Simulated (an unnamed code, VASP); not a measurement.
One calculation of AlAs, two programs

```
As Al
1.0
     0.00000    2.88591    2.88591
     2.88591    0.00000    2.88591
     2.88591    2.88591    0.00000
As Al
1 1
Direct
  0.25000 0.25000 0.25000
  0.00000 0.00000 0.00000
```

Change from the starting cell: volume scaled by 1.06.

Alike in both runs: task single point; functional revPBE; dispersion D4; k mesh 8 × 8 × 8; occupations fermi-dirac, width 0.1 eV; no spin polarisation.

|  | VASP | unnamed code |
| --- | --- | --- |
| version | VASP 6.6.1 | unnamed code |
| potentials or method | VASP PAW PBE potentials, release 64 (As, Al), cutoff 500 eV | all-electron LAPW, scalar-relativistic |

|  | VASP | unnamed code | unnamed code less VASP |
| --- | --- | --- | --- |
| gap on the k mesh at the Fermi level (eV) | 1.59 | 1.60 | +0.005 |
| least direct gap on the mesh (eV) | 1.71 | 1.70 | -0.002 |
| pressure (GPa) | -4.3 | -4.4 | -0.09 |

VASP's potentials were made for PBE, not for revPBE. The unnamed code ran all-electron here, and VASP with PAW potentials.

How long it took:

|  | VASP | unnamed code |
| --- | --- | --- |
| wall time | not given | 11 s |
| run on | 1 core | 1 thread |
| processor | Intel Xeon 8259CL | Intel Xeon at 2.7 GHz |
| launch command | `mpirun -np 1 vasp_std > vasp.out` | `dft run input.yaml --threads 1 --pin off --max-ram 3072MiB --backend cpu --events-out ev --progress --plain --runs-dir out` |

Each time is that of a single run on a shared host, so it is rough. A run may also have computed things that aren't shown. The unnamed code was a development build. These times show the scale of the cost.
